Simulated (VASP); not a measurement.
# Pd in VASP: electric field gradients with PBE

Aim: the electric field gradients of Pd with PBE.

Program: VASP 6.6.1. These are calculated values, not measurements. Logs are shortened: lines on timing, memory, paths and dates and some standing lists are left out, and cuts for length are marked.

### 1 The cell of the first run

The cell holds a slab with vacuum, 1 atom: a = 2.540 Å, b = 2.540 Å, c = 16.000 Å, α = 90.00°, β = 90.00°, γ = 90.00°.

### 2 Electric field gradients, PBE

INCAR reads:

```
  PREC = Accurate
  ENCUT = 400
  EDIFF = 1E-8
  ISMEAR = -1
  SIGMA = 0.05
  LREAL = F
  LASPH = T
  NELM = 120
  ALGO = Normal
  ISIF = 2
  LWAVE = F
  LCHARG = F
  LDIPOL = T
  IDIPOL = 3
  DIPOL = 0.5 0.5 0.500
  GGA = PE
  LEFG = T
  NBANDS = 11
  GGA_COMPAT = F
  NELMDL = -8
```

KPOINTS reads:

```
regular mesh
0
Gamma
  14 14 1
```

POSCAR reads:

```
Pd
1.0
    2.5402966558      0.0000000000      0.0000000000
    0.0000000000      2.5402966558      0.0000000000
    0.0000000000      0.0000000000     16.0000000000
Pd
1
Direct
    0.0000000000      0.0000000000      0.5000000000
```

Potentials or basis: VASP PAW PBE potentials, release 64 (Pd).

Launch:

```
$ cat potpaw_PBE.64/Pd/POTCAR > POTCAR
$ mpirun -np 1 vasp_std > vasp.out
```

OUTCAR:

```text
PREC = Accurate
   ENCUT = 400
   EDIFF = 1E-8
   ISMEAR = -1
   LREAL = F
   LASPH = T
   NELM = 120
   ISIF = 2
   GGA = PE
   NELMDL = -8

 ion  position               nearest neighbor table
   1  0.000  0.000  0.500-

  LATTYP: Found a simple tetragonal cell.
 ALAT       =     2.5402966558
 C/A-ratio  =     6.2984769765

  Lattice vectors:

 A1 = (   2.5402966558,   0.0000000000,   0.0000000000)
 A2 = (   0.0000000000,   2.5402966558,   0.0000000000)
 A3 = (   0.0000000000,   0.0000000000,  16.0000000000)

Analysis of symmetry for initial positions (statically):
=====================================================================
 Subroutine PRICEL returns:
 Original cell was already a primitive cell.

 Routine SETGRP: Setting up the symmetry group for a
 simple tetragonal supercell.

 Subroutine GETGRP returns: Found 16 space group operations
 (whereof 16 operations were pure point group operations)
 out of a pool of 16 trial point group operations.

The static configuration has the point symmetry D_4h.

Analysis of symmetry for dynamics (positions and initial velocities):
=====================================================================
 Subroutine PRICEL returns:
 Original cell was already a primitive cell.

 Routine SETGRP: Setting up the symmetry group for a
 simple tetragonal supercell.

 Subroutine GETGRP returns: Found 16 space group operations
 (whereof 16 operations were pure point group operations)
 out of a pool of 16 trial point group operations.

The dynamic configuration has the point symmetry D_4h.

 Subroutine INISYM returns: Found 16 space group operations
 (whereof 16 operations are pure point group operations),
 and found     1 'primitive' translations

----------------------------------------------------------------------------------------

                                     Primitive cell

  volume of cell :     103.2497

  direct lattice vectors                    reciprocal lattice vectors
     2.540296656  0.000000000  0.000000000     0.393654811  0.000000000  0.000000000
     0.000000000  2.540296656  0.000000000     0.000000000  0.393654811  0.000000000
     0.000000000  0.000000000 16.000000000     0.000000000  0.000000000  0.062500000

  length of vectors
     2.540296656  2.540296656 16.000000000     0.393654811  0.393654811  0.062500000

  position of ions in fractional coordinates (direct lattice)
     0.000000000  0.000000000  0.500000000

  ion indices of the primitive-cell ions
   primitive index   ion index
                 1           1

----------------------------------------------------------------------------------------

 KPOINTS: regular mesh

Automatic generation of k-mesh.
 Grid dimensions read from file:
 generate k-points for:   14   14    1

 Generating k-lattice:

  Cartesian coordinates                     Fractional coordinates (reciprocal lattice)
     0.028118201  0.000000000  0.000000000     0.071428571  0.000000000  0.000000000
     0.000000000  0.028118201  0.000000000     0.000000000  0.071428571  0.000000000
     0.000000000  0.000000000  0.062500000     0.000000000  0.000000000  1.000000000

  Length of vectors
     0.028118201  0.028118201  0.062500000

  Shift w.r.t. Gamma in fractional coordinates (k-lattice)
     0.000000000  0.000000000  0.000000000

 Subroutine IBZKPT returns following result:
 ===========================================

 Found     36 irreducible k-points:

 Following reciprocal coordinates:
            Coordinates               Weight
  0.000000  0.000000  0.000000      1.000000
  0.071429  0.000000  0.000000      4.000000
  0.142857  0.000000  0.000000      4.000000
  0.214286  0.000000  0.000000      4.000000
  0.285714  0.000000  0.000000      4.000000
  0.357143  0.000000  0.000000      4.000000
[... 16 lines left out ...]
  0.285714  0.214286  0.000000      8.000000
  0.357143  0.214286  0.000000      8.000000
 [... further k-points ...]
   k-points           NKPTS =     36   k-points in BZ     NKDIM =     36   number of bands    NBANDS=     11
   number of dos      NEDOS =    301   number of ions     NIONS =      1
   total plane-waves  NPLWV =  34992
   dimension x,y,z NGX =    18 NGY =   18 NGZ =  108
   dimension x,y,z NGXF=    36 NGYF=   36 NGZF=  216
   ions per type =               1
   NGX,Y,Z   is equivalent  to a cutoff of  11.78, 11.78, 11.22 a.u.
   NGXF,Y,Z  is equivalent  to a cutoff of  23.56, 23.56, 22.44 a.u.
 SYSTEM =  unknown system
   PREC   = accura    normal or accurate (medium, high low for compatibility)
   ISTART =      0    job   : 0-new  1-cont  2-samecut
   ICHARG =      2    charge: 1-file 2-atom 10-const
   ISPIN  =      1    spin polarized calculation?
   LNONCOLLINEAR =      F non collinear calculations
   LSORBIT =      F    spin-orbit coupling
   LASPH  =      T    aspherical Exc in radial PAW
   ENCUT  =  400.0 eV  29.40 Ry    5.42 a.u.   4.14  4.14 26.09*2*pi/ulx,y,z
   NELM   =    120;   NELMIN=  2; NELMDL= -8     # of ELM steps
   EDIFF  = 0.1E-07   stopping-criterion for ELM
   LREAL  =      F    real-space projection
   EDIFFG = 0.1E-06   stopping-criterion for IOM
   NSW    =      0    number of steps for IOM
   IBRION =     -1    ionic relax: 0-MD 1-quasi-New 2-CG
   NFREE  =      0    steps in history (QN), initial steepest desc. (CG)
   ISIF   =      2    stress and relaxation
   ISYM   =      2    0-nonsym 1-usesym 2-fastsym
   POTIM  = 0.5000    time-step for ionic-motion
   TEBEG  =    0.0;   TEEND  =   0.0 temperature during run
   PSTRESS=    0.0 pullay stress
   NELECT =      10.0000    total number of electrons
   NUPDOWN=      -1.0000    fix difference up-down
   EMIN   =  10.00;   EMAX   =-10.00  energy-range for DOS
   EFERMI =   0.00;   METHOD = LEGACY
   ISMEAR =    -1;   SIGMA  =   0.05  broadening in eV -4-tet -1-fermi 0-gaus
   EFERMI_NEDOS =   21; number of points for ismear=-14 and -15
   IALGO  =     38    algorithm
   IMIX   =      4    mixing-type and parameters
     AMIX     =   0.40;   BMIX     =  1.00
     AMIX_MAG =   1.60;   BMIX_MAG =  1.00
  volume/ion in A,a.u.               =     103.25       696.76
  Fermi-wavevector in a.u.,A,eV,Ry     =   0.751817  1.420727  7.690395  0.565228
  Thomas-Fermi vector in A             =   1.848885
   LORBIT       =      0    0 simple, 1 ext, 2 COOP (PROOUT), +10 PAW based schemes
   GGA     = PE    functional components
   LHFCALC =     F    Hartree Fock is set to
   AEXX    =    0.0000 exact exchange contribution
   IVDW    =     0    specifies the selected vdW correction
   LEPSILON=     F    determine dielectric tensor
   LRPA    =     F    only Hartree local field effects (RPA)
 non-spin polarized calculation
  energy-cutoff  :      400.00
  volume of cell :      103.25
 maximum number of plane-waves:      1900
 NGX is ok and might be reduce to    18
   NGX =  9   NGY =  9   NGZ = 53

 number of electron      10.0000000 magnetization

 dipolmoment           0.000000      0.000000     -0.000000 electrons x Angstroem

 number of electron       9.9999999 magnetization

 dipolmoment           0.000000      0.000000      0.000000 electrons x Angstroem

 Free energy of the ion-electron system (eV)
  ---------------------------------------------------
  ext. energy  EPLUGINS =         0.00000000
  ---------------------------------------------------
  free energy    TOTEN  =        -3.87478372 eV

  energy without entropy =       -3.85295623  energy(sigma->0) =       -3.86386997

 E-fermi :  -3.4957     XC(G=0):  -2.9327

 val. band max:       -3.5224254897   @ k =   0.5000   0.2857   0.0000
 cond. band min:      -3.4683849203   @ k =   0.2857   0.0000   0.0000
 fundamental gap:      0.0540405694
 Fermi energy:        -3.4957462277

 k-point     1 :       0.0000    0.0000    0.0000
  band No.  band energies     occupation
      1      -8.1286      2.00000
      2      -7.9471      2.00000
      3      -5.0177      2.00000
      4      -3.6211      1.84922
      5      -3.6211      1.84922
      6      -3.0868      0.00056
      7      -1.4448      0.00000
      8       1.9115      0.00000
      9       2.6706      0.00000
     10       3.0824      0.00000
     11       5.2079      0.00000

 k-point     2 :       0.0714    0.0000    0.0000
  band No.  band energies     occupation
      1      -8.0160      2.00000
      2      -7.8125      2.00000
      3      -4.9637      2.00000
      4      -3.8874      1.99921
      5      -3.6090      1.81184
      6      -3.1824      0.00379
      7      -1.1628      0.00000
      8       2.0264      0.00000
      9       2.8028      0.00000
     10       3.1958      0.00000
     11       5.3426      0.00000

 k-point     3 :       0.1429    0.0000    0.0000
  band No.  band energies     occupation
      1      -7.8718      2.00000
      2      -7.2371      2.00000
      3      -4.8035      2.00000
      4      -4.4545      2.00000
      5      -3.5746      1.65762
      6      -3.4416      0.50592
      7      -0.5205      0.00000
      8       2.3708      0.00000
      9       3.1926      0.00000
     10       3.5363      0.00000
     11       5.7397      0.00000

 k-point     4 :       0.2143    0.0000    0.0000
  band No.  band energies     occupation
      1      -7.7042      2.00000
      2      -6.2885      2.00000
      3      -5.0732      2.00000
      4      -4.5359      2.00000
      5      -3.7968      1.99516
      6      -3.5246      1.28046
      7       0.2998      0.00000
      8       2.9444      0.00000
      9       3.8249      0.00000
     10       4.1037      0.00000
     11       6.3816      0.00000
[... 239 lines left out ...]
 k-point    22 :       0.2143    0.2143    0.0000
  band No.  band energies     occupation
      1      -6.2767      2.00000
      2      -6.1399      2.00000
      3      -5.1116      2.00000
      4      -4.7326      2.00000
      5      -4.4920      2.00000
      6      -3.4156      0.33495
      7       1.7485      0.00000
      8       3.9899      0.00000
      9       4.9748      0.00000
     10       5.1433      0.00000
     11       7.5615      0.00000

 k-point    23 :       0.2857    0.2143    0.0000
  band No.  band energies     occupation
      1      -6.1930      2.00000
      2      -5.7082      2.00000
      3      -5.4487      2.00000
      4      -4.6033      2.00000
      5      -4.5680      2.00000
      6      -2.6796      0.00000
      7       2.6581      0.00000
      8       4.8011      0.00000
      9       5.8326      0.00000
     10       5.9502      0.00000
     11       8.4301      0.00000

 k-point    24 :       0.3571    0.2143    0.0000
  band No.  band energies     occupation
      1      -6.2904      2.00000
      2      -5.8216      2.00000
      3      -5.5878      2.00000
      4      -4.5123      2.00000
      5      -4.1805      2.00000
      6      -1.4266      0.00000
      7       3.7306      0.00000
      8       5.8350      0.00000
      9       6.9035      0.00000
     10       6.9052      0.00000
     11       7.1472      0.00000

 [... further k-points ...]

------------------------ aborting loop because EDIFF is reached ----------------------------------------

 vacuum level on the upper side and lower side of the slab       (xc-potential included)        -0.061        -0.061

  FORCE on cell =-STRESS in cart. coord.  units (eV):
  Direction    XX          YY          ZZ          XY          YZ          ZX
  --------------------------------------------------------------------------------------
  -------------------------------------------------------------------------------------
  Total       -0.1264845     -0.1264845     -0.0515590      0.0000000      0.0000000      0.0000000
  in kB       -1.9627231     -1.9627231     -0.8000664      0.0000000      0.0000000      0.0000000
  external PRESSURE =      -1.5751709 kB  Pullay stress =       0.0000000 kB

 VOLUME and BASIS-vectors are now :
 -----------------------------------------------------------------------------
  energy-cutoff  :      400.00
  volume of cell :      103.25
      direct lattice vectors                 reciprocal lattice vectors
     2.540296656  0.000000000  0.000000000     0.393654811  0.000000000  0.000000000
     0.000000000  2.540296656  0.000000000     0.000000000  0.393654811  0.000000000
     0.000000000  0.000000000 16.000000000     0.000000000  0.000000000  0.062500000

 POSITION                                       TOTAL-FORCE (eV/Angst)
 -----------------------------------------------------------------------------------
      0.00000      0.00000      8.00000         0.000000      0.000000      0.000000
 -----------------------------------------------------------------------------------
    total drift:                                0.000000     -0.000000      0.000000

  FREE ENERGIE OF THE ION-ELECTRON SYSTEM (eV)
  ---------------------------------------------------
  free  energy   TOTEN  =        -3.8747837163 eV

  energy  without entropy=       -3.8529562287  energy(sigma->0) =       -3.86386997

 Electric field gradients (V/A^2)
---------------------------------------------------------------------
 ion       V_xx      V_yy      V_zz      V_xy      V_xz      V_yz
---------------------------------------------------------------------
   1      44.586    44.586   -89.172    -0.000     0.000     0.000
---------------------------------------------------------------------

 Electric field gradients after diagonalization (V/A^2)
 (convention: |V_zz| > |V_xx| > |V_yy|)
----------------------------------------------------------------------
 ion       V_xx      V_yy      V_zz     asymmetry (V_yy - V_xx)/ V_zz
----------------------------------------------------------------------
   1      44.586    44.586   -89.172       0.000
----------------------------------------------------------------------

           NMR quadrupolar parameters

 Cq : quadrupolar parameter    Cq=e*Q*V_zz/h
 eta: asymmetry parameters     (V_yy - V_xx)/ V_zz
 Q  : nuclear electric quadrupole moment in mb (millibarn)
----------------------------------------------------------------------
 ion       Cq(MHz)       eta       Q (mb)
----------------------------------------------------------------------
   1      -0.216       0.000       1.000
----------------------------------------------------------------------

 vacuum level on the upper side and lower side of the slab         2.175         2.175
```

Wall time 55 s (1 thread of Intel Xeon 8481C, shared host); peak memory 0.19 GiB.

What came out:

| Quantity | Value |
| --- | --- |
| Free energy | -3.8748 eV |
| Band gap on the k mesh | zero (bands 5 and 6 overlap by 1.97 eV) |
| Largest electric field gradient by atom | Pd -89.2 V/Å² |

Electric field gradients, principal values (V/Å²):
```tsv
atom	least	middle	greatest (by size)
1 Pd	44.586	44.586	-89.172
```

Caveat: without QUAD_EFG the Cq values of the log hold for a quadrupole moment of 1 mb, not for the nuclei.

The gap in the log of VASP goes by the Fermi energy; the results here count the filled bands.